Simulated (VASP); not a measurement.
# Pt (P6_3/mmc) in VASP: a series of runs, part 2 of 2

VASP 6.6.1. Earlier steps stand in the parts before.

## 3. Single point, LDA, collinear spin (13.52 Å³/atom)

This run uses another cell than the first one, of 13.52 Å³/atom.

Input file INCAR:

```
  PREC = Accurate
  ENCUT = 570
  EDIFF = 1E-6
  ISMEAR = 0
  SIGMA = 0.15
  LREAL = F
  LASPH = T
  NELM = 200
  ALGO = Normal
  ISIF = 2
  LWAVE = F
  LCHARG = F
  ISPIN = 2
  MAGMOM = 0.1 0.1
  LORBIT = 11
  NUPDOWN = 0.2
  LMAXMIX = 4
  GGA = CA
  NBANDS = 29
  GGA_COMPAT = F
```

Input file KPOINTS:

```
regular mesh
0
Gamma
  21 21 10
```

Input file POSCAR:

```
Pt
1.0
    2.6244633715      0.0000000000      0.0000000000
   -1.3122316858      2.2728519510      0.0000000000
    0.0000000000      0.0000000000      4.5317559673
Pt
2
Direct
    0.6666666667      0.3333333333      0.7500000000
    0.3333333333      0.6666666667      0.2500000000
```

Potentials or basis: VASP PAW LDA potentials, release 64 (Pt_sv_GW).

Started as:

```
$ cat potpaw_LDA.64/Pt_sv_GW/POTCAR > POTCAR
$ mpirun -np 1 vasp_std > vasp.out
```

OUTCAR:

```text
PREC = Accurate
   ENCUT = 570
   EDIFF = 1E-6
   ISMEAR = 0
   LREAL = F
   LASPH = T
   NELM = 200
   ISIF = 2
   ISPIN = 2
   LORBIT = 11
   NUPDOWN = 0.2
   GGA = CA

 ion  position               nearest neighbor table
   1  0.667  0.333  0.750-   2 2.73   2 2.73   2 2.73   2 2.73   2 2.73   2 2.73
   2  0.333  0.667  0.250-   1 2.73   1 2.73   1 2.73   1 2.73   1 2.73   1 2.73

  LATTYP: Found a hexagonal cell.
 ALAT       =     2.6244633715
 C/A-ratio  =     1.7267362222

  Lattice vectors:

 A1 = (   2.6244633715,   0.0000000000,   0.0000000000)
 A2 = (  -1.3122316858,   2.2728519510,   0.0000000000)
 A3 = (   0.0000000000,   0.0000000000,   4.5317559673)

Analysis of symmetry for initial positions (statically):
=====================================================================
 Subroutine PRICEL returns:
 Original cell was already a primitive cell.

 Routine SETGRP: Setting up the symmetry group for a
 hexagonal supercell.

 Subroutine GETGRP returns: Found 24 space group operations
 (whereof 12 operations were pure point group operations)
 out of a pool of 24 trial point group operations.

The static configuration has the point symmetry D_3d.
 The point group associated with its full space group is D_6h.

Analysis of symmetry for dynamics (positions and initial velocities):
=====================================================================
 Subroutine PRICEL returns:
 Original cell was already a primitive cell.

 Routine SETGRP: Setting up the symmetry group for a
 hexagonal supercell.

 Subroutine GETGRP returns: Found 24 space group operations
[... 153 lines left out ...]
  volume of cell :       27.03
 maximum number of plane-waves:       848
   NGX = 11   NGY = 11   NGZ = 17

 number of electron      36.0000000 magnetization       0.2000000

 Free energy of the ion-electron system (eV)
  ---------------------------------------------------
  ext. energy  EPLUGINS =         0.00000000
  ---------------------------------------------------
  free energy    TOTEN  =       -14.23518127 eV

  energy without entropy =      -14.20052118  energy(sigma->0) =      -14.21785123

 E-fermi :  12.5582     XC(G=0): -15.0873

 val. band max:       12.6240702037   @ k =   0.2381   0.1429   0.0000
 cond. band min:      12.5609877772   @ k =   0.2857   0.0476   0.5000
 fundamental gap:     -0.0630824265
 Fermi energy:        12.6247402886

 spin component 1

 k-point     1 :       0.0000    0.0000    0.0000
  band No.  band energies     occupation
      1     -86.0993      1.00000
      2     -86.0541      1.00000
      3     -40.7601      1.00000
      4     -40.2938      1.00000
      5     -40.2938      1.00000
      6     -40.2220      1.00000
[... 757 lines left out ...]
     28      35.2542      0.00000
     29      36.4663      0.00000

 [... further k-points ...]

 spin component 2

 k-point     1 :       0.0000    0.0000    0.0000
  band No.  band energies     occupation
      1     -86.0480      1.00000
      2     -86.0028      1.00000
      3     -40.6987      1.00000
      4     -40.2347      1.00000
      5     -40.2347      1.00000
      6     -40.1629      1.00000
[... 757 lines left out ...]
     28      35.2822      0.00000
     29      36.4972      0.00000

 [... further k-points ...]

------------------------ aborting loop because EDIFF is reached ----------------------------------------

  FORCE on cell =-STRESS in cart. coord.  units (eV):
  Direction    XX          YY          ZZ          XY          YZ          ZX
  --------------------------------------------------------------------------------------
  -------------------------------------------------------------------------------------
  Total        6.4770889      6.4770889      5.4933577     -0.0000000      0.0000000      0.0000000
  in kB      383.8948258    383.8948258    325.5894179     -0.0000000      0.0000000      0.0000000
  external PRESSURE =     364.4596898 kB  Pullay stress =       0.0000000 kB

 VOLUME and BASIS-vectors are now :
 -----------------------------------------------------------------------------
  energy-cutoff  :      570.00
  volume of cell :       27.03
      direct lattice vectors                 reciprocal lattice vectors
     2.624463372  0.000000000  0.000000000     0.381030275  0.219987932  0.000000000
    -1.312231686  2.272851951  0.000000000     0.000000000  0.439975864  0.000000000
     0.000000000  0.000000000  4.531755967     0.000000000  0.000000000  0.220665015

 POSITION                                       TOTAL-FORCE (eV/Angst)
 -----------------------------------------------------------------------------------
      1.31223      0.75762      3.39882         0.000000      0.000000      0.000000
     -0.00000      1.51523      1.13294        -0.000000      0.000000      0.000000
 -----------------------------------------------------------------------------------
    total drift:                               -0.000001      0.000000     -0.000000

  FREE ENERGIE OF THE ION-ELECTRON SYSTEM (eV)
  ---------------------------------------------------
  free  energy   TOTEN  =       -14.2351812697 eV

  energy  without entropy=      -14.2005211827  energy(sigma->0) =      -14.21785123

 total charge

# of ion       s       p       d       f       tot
--------------------------------------------------
    1        4.389   6.118   7.919   0.035  18.461
    2        4.389   6.118   7.919   0.035  18.461
--------------------------------------------------
tot          8.778  12.235  15.838   0.070  36.922

 magnetization (x)

# of ion       s       p       d       f       tot
--------------------------------------------------
    1        0.006   0.000   0.100   0.000   0.107
    2        0.006   0.000   0.100   0.000   0.107
--------------------------------------------------
tot          0.013   0.001   0.200   0.000   0.214
```

stdout:

```text
POSCAR found type information on POSCAR Pt
 POSCAR found :  1 types and       2 ions
 scaLAPACK will be used
 LDA part: xc-table for (Slater(with rela. corr.)+CA(PZ))
 , standard interpolation
 POSCAR, INCAR and KPOINTS ok, starting setup
 FFT: planning ... GRIDC
 FFT: planning ... GRID_SOFT
 FFT: planning ... GRID
 WAVECAR not read
 entering main loop
```

Wall time 3.2 min (1 thread of Intel Xeon Platinum 8488C (Sapphire Rapids), shared host); peak memory 0.42 GiB.

Results:

```
Free energy  : -14.2352 eV
Pressure     : 36.4 GPa
Net moment   : 0.20 μB per cell
Site moments : Pt +0.11 μB
```

Stress tensor (GPa, compression positive):
```
38.39  0.00  0.00
 0.00 38.39  0.00
 0.00  0.00 32.56
```

Caveat: the stress differs along the axes, from 33 to 38 GPa; spin-orbit coupling is left out, which moves the levels of the heavy elements; the total moment is fixed, so each spin has its own Fermi level and the state may be an excited one.
